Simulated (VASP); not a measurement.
# SnSe2 (P-3m1) in VASP: notebook

SnSe2 is run at these levels: r2SCAN; tasks: single point.

Program: VASP 6.6.1. These are calculated values, not measurements. Logs are shortened: lines on timing, memory, paths and dates and some standing lists are left out, and cuts for length are marked.

## (1) The cell of the first run

It takes space group P-3m1 (No. 164, trigonal). Conventional cell: a = 3.749 Å, b = 3.749 Å, c = 6.340 Å, α = 90.00°, β = 90.00°, γ = 120.00°. Within 3.5 Å of Sn (site symmetry -3m) lie 6 Se at 2.69 Å. Se (site symmetry 3m) has 3 Sn at 2.69 Å within 3.5 Å.

## (2) Single point, r2SCAN (epitaxial xy strain -2.0%)

POSCAR

```
SnSe2
1.0
    3.7486463338      0.0000000000      0.0000000000
   -1.8743231669      3.2464229549      0.0000000000
    0.0000000000      0.0000000000      6.3398375134
Sn Se
1 2
Direct
    0.0000000000      0.0000000000      0.0000000000
    0.3333333333      0.6666666667      0.2525492559
    0.6666666667      0.3333333333      0.7474507441
```

INCAR.step1

```
SYSTEM = SnSe2
PREC     = Accurate       ! precision mode
ENCUT    = 520            ! plane-wave cutoff, eV
ISMEAR   = 0              ! smearing method
SIGMA    = 0.01           ! smearing width, eV
LREAL    = .False.        ! projectors in reciprocal space
LASPH    = .True.         ! aspherical terms in the spheres
NELM     = 100            ! most SCF steps
NBANDS   = 20             ! bands
GGA      = PE             ! functional
ALGO     = Normal         ! electronic algorithm
EDIFF    = 1E-4           ! SCF threshold, eV
LWAVE    = .True.         ! write WAVECAR
LCHARG   = .False.        ! write CHGCAR
```

INCAR.step2

```
SYSTEM = SnSe2
PREC     = Accurate       ! precision mode
ENCUT    = 520            ! plane-wave cutoff, eV
EDIFF    = 1E-7           ! SCF threshold, eV
ISMEAR   = 0              ! smearing method
SIGMA    = 0.01           ! smearing width, eV
LREAL    = .False.        ! projectors in reciprocal space
LASPH    = .True.         ! aspherical terms in the spheres
NELM     = 100            ! most SCF steps
ALGO     = Normal         ! electronic algorithm
ISIF     = 2              ! what is computed and relaxed
LWAVE    = .False.        ! write WAVECAR
LCHARG   = .False.        ! write CHGCAR
METAGGA  = R2SCAN         ! meta-GGA
LMIXTAU  = .True.       
NBANDS   = 20             ! bands
ISTART   = 1
```

KPOINTS

```
regular mesh
0
Gamma
  12 12 4
  0 0 0
```

Potentials or basis: VASP PAW PBE potentials, release 64 (Sn_d, Se).

The run is started by

```sh
$ cat potpaw_PBE.64/Sn_d/POTCAR potpaw_PBE.64/Se/POTCAR > POTCAR
$ cp INCAR.step1 INCAR
$ mpirun -np 1 vasp_std > vasp.out
$ cp INCAR.step2 INCAR
$ mpirun -np 1 vasp_std > vasp.out
```

OUTCAR:

```text
SYSTEM = SnSe2
   PREC = Accurate
   ENCUT = 520
   EDIFF = 1E-7
   ISMEAR = 0
   LREAL = .False.
   LASPH = .True.
   NELM = 100
   ISIF = 2
   METAGGA = R2SCAN
   ISTART = 1

 ion  position               nearest neighbor table
   1  0.000  0.000  0.000-   2 2.69   3 2.69   3 2.69   2 2.69   3 2.69   2 2.69
   2  0.333  0.667  0.253-   1 2.69   1 2.69   1 2.69
   3  0.667  0.333  0.747-   1 2.69   1 2.69   1 2.69

  LATTYP: Found a hexagonal cell.
 ALAT       =     3.7486463338
 C/A-ratio  =     1.6912338345

  Lattice vectors:

 A1 = (   3.7486463338,   0.0000000000,   0.0000000000)
 A2 = (  -1.8743231669,   3.2464229549,   0.0000000000)
 A3 = (   0.0000000000,   0.0000000000,   6.3398375134)

Analysis of symmetry for initial positions (statically):
=====================================================================
 Subroutine PRICEL returns:
 Original cell was already a primitive cell.

 Routine SETGRP: Setting up the symmetry group for a
 hexagonal supercell.

 Subroutine GETGRP returns: Found 12 space group operations
 (whereof 12 operations were pure point group operations)
 out of a pool of 24 trial point group operations.

The static configuration has the point symmetry D_3d.

Analysis of symmetry for dynamics (positions and initial velocities):
=====================================================================
 Subroutine PRICEL returns:
 Original cell was already a primitive cell.

 Routine SETGRP: Setting up the symmetry group for a
 hexagonal supercell.

 Subroutine GETGRP returns: Found 12 space group operations
 (whereof 12 operations were pure point group operations)
 out of a pool of 24 trial point group operations.

The dynamic configuration has the point symmetry D_3d.

 Subroutine INISYM returns: Found 12 space group operations
 (whereof 12 operations are pure point group operations),
 and found     1 'primitive' translations

----------------------------------------------------------------------------------------

                                     Primitive cell

  volume of cell :      77.1539

  direct lattice vectors                    reciprocal lattice vectors
     3.748646334  0.000000000  0.000000000     0.266762962  0.154015668  0.000000000
    -1.874323167  3.246422955  0.000000000     0.000000000  0.308031336  0.000000000
     0.000000000  0.000000000  6.339837513     0.000000000  0.000000000  0.157732749

  length of vectors
[... 83 lines left out ...]
   NELM   =    100;   NELMIN=  2; NELMDL=  0     # of ELM steps
   EDIFF  = 0.1E-06   stopping-criterion for ELM
   LREAL  =      F    real-space projection
   EDIFFG = 0.1E-05   stopping-criterion for IOM
   NSW    =      0    number of steps for IOM
   IBRION =     -1    ionic relax: 0-MD 1-quasi-New 2-CG
   NFREE  =      0    steps in history (QN), initial steepest desc. (CG)
   ISIF   =      2    stress and relaxation
   ISYM   =      2    0-nonsym 1-usesym 2-fastsym
   POTIM  = 0.5000    time-step for ionic-motion
   TEBEG  =    0.0;   TEEND  =   0.0 temperature during run
   PSTRESS=    0.0 pullay stress
   NELECT =      26.0000    total number of electrons
   NUPDOWN=      -1.0000    fix difference up-down
   EMIN   =  10.00;   EMAX   =-10.00  energy-range for DOS
   EFERMI =   0.00;   METHOD = LEGACY
   ISMEAR =     0;   SIGMA  =   0.01  broadening in eV -4-tet -1-fermi 0-gaus
   EFERMI_NEDOS =   21; number of points for ismear=-14 and -15
   IALGO  =     38    algorithm
   IMIX   =      4    mixing-type and parameters
     AMIX     =   0.40;   BMIX     =  1.00
     AMIX_MAG =   1.60;   BMIX_MAG =  1.00
  volume/ion in A,a.u.               =      25.72       173.55
  Fermi-wavevector in a.u.,A,eV,Ry     =   1.139235  2.152842 17.658413  1.297857
  Thomas-Fermi vector in A             =   2.275939
   LORBIT       =      0    0 simple, 1 ext, 2 COOP (PROOUT), +10 PAW based schemes
   METAGGA = R2SCAN    functional components
   LHFCALC =     F    Hartree Fock is set to
   AEXX    =    0.0000 exact exchange contribution
   IVDW    =     0    specifies the selected vdW correction
   LEPSILON=     F    determine dielectric tensor
   LRPA    =     F    only Hartree local field effects (RPA)
 non-spin polarized calculation
 Gauss-broadening in eV      SIGMA  =   0.01
  energy-cutoff  :      520.00
  volume of cell :       77.15
 maximum number of plane-waves:      2106
   NGX = 13   NGY = 13   NGZ = 23

 number of electron      25.9999992 magnetization

 Free energy of the ion-electron system (eV)
  ---------------------------------------------------
  ext. energy  EPLUGINS =         0.00000000
  ---------------------------------------------------
  free energy    TOTEN  =       -54.58651851 eV

  energy without entropy =      -54.58651851  energy(sigma->0) =      -54.58651851

 E-fermi :   4.0000     XC(G=0): -10.0182

 val. band max:        3.9336904985   @ k =   0.0833  -0.0000   0.2500
 cond. band min:       4.8270841402   @ k =   0.5000   0.0000   0.5000
 fundamental gap:      0.8933936418
 Fermi energy:         3.9999585397

 k-point     1 :       0.0000    0.0000    0.0000
  band No.  band energies     occupation
      1     -18.0223      2.00000
      2     -18.0222      2.00000
      3     -17.9541      2.00000
      4     -17.9475      2.00000
      5     -17.9475      2.00000
      6     -10.5881      2.00000
[... 541 lines left out ...]
     19      12.5870      0.00000
     20      13.6372      0.00000

 [... further k-points ...]

------------------------ aborting loop because EDIFF is reached ----------------------------------------

  FORCE on cell =-STRESS in cart. coord.  units (eV):
  Direction    XX          YY          ZZ          XY          YZ          ZX
  --------------------------------------------------------------------------------------
  -------------------------------------------------------------------------------------
  Total        1.8696957      1.8696957      0.4486385      0.0000000      0.0000000      0.0000000
  in kB       38.8261047     38.8261047      9.3164277      0.0000000      0.0000000      0.0000000
  external PRESSURE =      28.9895457 kB  Pullay stress =       0.0000000 kB

 VOLUME and BASIS-vectors are now :
 -----------------------------------------------------------------------------
  energy-cutoff  :      520.00
  volume of cell :       77.15
      direct lattice vectors                 reciprocal lattice vectors
     3.748646334  0.000000000  0.000000000     0.266762962  0.154015668  0.000000000
    -1.874323167  3.246422955  0.000000000     0.000000000  0.308031336  0.000000000
     0.000000000  0.000000000  6.339837513     0.000000000  0.000000000  0.157732749

 POSITION                                       TOTAL-FORCE (eV/Angst)
 -----------------------------------------------------------------------------------
      0.00000      0.00000      0.00000        -0.000000      0.000000     -0.000000
     -0.00000      2.16428      1.60112         0.000000     -0.000000     -0.018598
      1.87432      1.08214      4.73872        -0.000000      0.000000      0.018598
 -----------------------------------------------------------------------------------
    total drift:                               -0.000000     -0.000000     -0.000000

  FREE ENERGIE OF THE ION-ELECTRON SYSTEM (eV)
  ---------------------------------------------------
  free  energy   TOTEN  =       -54.5865185055 eV

  energy  without entropy=      -54.5865185055  energy(sigma->0) =      -54.58651851
```

OUTCAR.step1:

```text
SYSTEM = SnSe2
   PREC = Accurate
   ENCUT = 520
   ISMEAR = 0
   LREAL = .False.
   LASPH = .True.
[... 777 lines left out ...]
      0.00000      0.00000      0.00000         0.000000      0.000000      0.000000
     -0.00000      2.16428      1.60112         0.000000      0.000000      0.291640
      1.87432      1.08214      4.73872        -0.000000     -0.000000     -0.291640
 -----------------------------------------------------------------------------------
    total drift:                               -0.000000     -0.000000     -0.000000

  FREE ENERGIE OF THE ION-ELECTRON SYSTEM (eV)
  ---------------------------------------------------
  free  energy   TOTEN  =       -11.7671521031 eV

  energy  without entropy=      -11.7671521031  energy(sigma->0) =      -11.76715210
```

Run time: 4.3 min. Hardware: 1 thread of Intel Xeon Platinum 8488C (Sapphire Rapids), shared host; peak memory 0.26 GiB.

Results:

```
Free energy            : -54.5865 eV
Pressure               : 2.9 GPa
Largest force          : 0.019 eV/Å
Band gap on the k mesh : 0.89 eV (least direct gap 1.48 eV)
```

Forces in eV/Å, atoms in the order of the input:
```
Sn   0.000  0.000  0.000
Se   0.000  0.000 -0.019
Se   0.000  0.000  0.019
```

Caveat: the cell differs from its parent crystal (epitaxial xy strain -2.0%); the PAW data sets were made with another functional, which shifts forces and pressure a little; spin-orbit coupling is left out, which moves the levels of the heavy elements. A k mesh can miss the band edges.

## (3) Single point, r2SCAN (epitaxial xy strain -0.5%)

POSCAR

```
SnSe2
1.0
    3.8060235736      0.0000000000      0.0000000000
   -1.9030117868      3.2961131021      0.0000000000
    0.0000000000      0.0000000000      6.2602889770
Sn Se
1 2
Direct
    0.0000000000      0.0000000000      0.0000000000
    0.3333333333      0.6666666667      0.2528046688
    0.6666666667      0.3333333333      0.7471953312
```

INCAR.step1

```
SYSTEM = SnSe2
PREC = Accurate
ENCUT = 520
ISMEAR = 0
SIGMA = 0.01
LREAL = .False.
LASPH = .True.
NELM = 100
NBANDS = 20
GGA = PE
ALGO = Normal
EDIFF = 1E-4
LWAVE = .True.
LCHARG = .False.
```

INCAR.step2

```
SYSTEM = SnSe2
PREC = Accurate
ENCUT = 520
EDIFF = 1E-6
ISMEAR = 0
SIGMA = 0.01
LREAL = .False.
LASPH = .True.
NELM = 100
ALGO = Normal
ISIF = 2
LWAVE = .False.
LCHARG = .True.
METAGGA = R2SCAN
LMIXTAU = .True.
LELF = .True.
LVHAR = .True.
NBANDS = 20
ISTART = 1
```

KPOINTS is that of step 2.

Potentials or basis: VASP PAW PBE potentials, release 64 (Sn_d, Se).

The run is started by

```sh
$ cat potpaw_PBE.64/Sn_d/POTCAR potpaw_PBE.64/Se/POTCAR > POTCAR
$ cp INCAR.step1 INCAR
$ mpirun -np 1 vasp_std > vasp.out
$ cp INCAR.step2 INCAR
$ mpirun -np 1 vasp_std > vasp.out
```

It took 3.5 min on 1 thread of Intel Xeon Platinum 8488C (Sapphire Rapids), shared host; peak memory 0.26 GiB.

It converged, with:

```yaml
Free_energy: -54.6216 eV
Pressure: 1.4 GPa
Largest_force: 0.019 eV/Å
Band_gap_on_the_k_mesh: 1.03 eV (least direct gap 1.49 eV)
```

Forces in eV/Å, atoms in the order of the input:
```
Sn   0.000  0.000  0.000
Se   0.000  0.000 -0.019
Se   0.000  0.000  0.019
```

Stress tensor (GPa, compression positive):
```
1.65 0.00 0.00
0.00 1.65 0.00
0.00 0.00 0.91
```

Levels at points of the mesh, in eV from the valence-band top:
| k point | band 9 | band 10 | band 11 | band 12 | band 13 | band 14 | band 15 | band 16 | band 17 | band 18 |
| --- | --- | --- | --- | --- | --- | --- | --- | --- | --- | --- |
| (0.00, 0.00, 0.00) | -0.52 | -0.52 | -0.23 | -0.23 | -0.14 | 1.54 | 3.68 | 5.14 | 5.14 | 8.65 |
| (0.50, 0.00, 0.00) | -4.43 | -2.93 | -2.49 | -1.21 | -0.24 | 1.45 | 4.32 | 5.83 | 5.87 | 7.39 |
| (0.00, 0.00, 0.50) | -2.14 | -0.62 | -0.62 | -0.08 | -0.08 | 2.93 | 3.62 | 4.89 | 4.89 | 8.62 |
| (0.50, 0.00, 0.50) | -4.87 | -2.32 | -2.02 | -0.81 | -0.62 | 1.03 | 4.66 | 5.20 | 6.30 | 6.65 |

Caveat: the cell differs from its parent crystal (epitaxial xy strain -0.5%); the PAW data sets were made with another functional, which shifts forces and pressure a little; spin-orbit coupling is left out, which moves the levels of the heavy elements. A k mesh can miss the band edges.
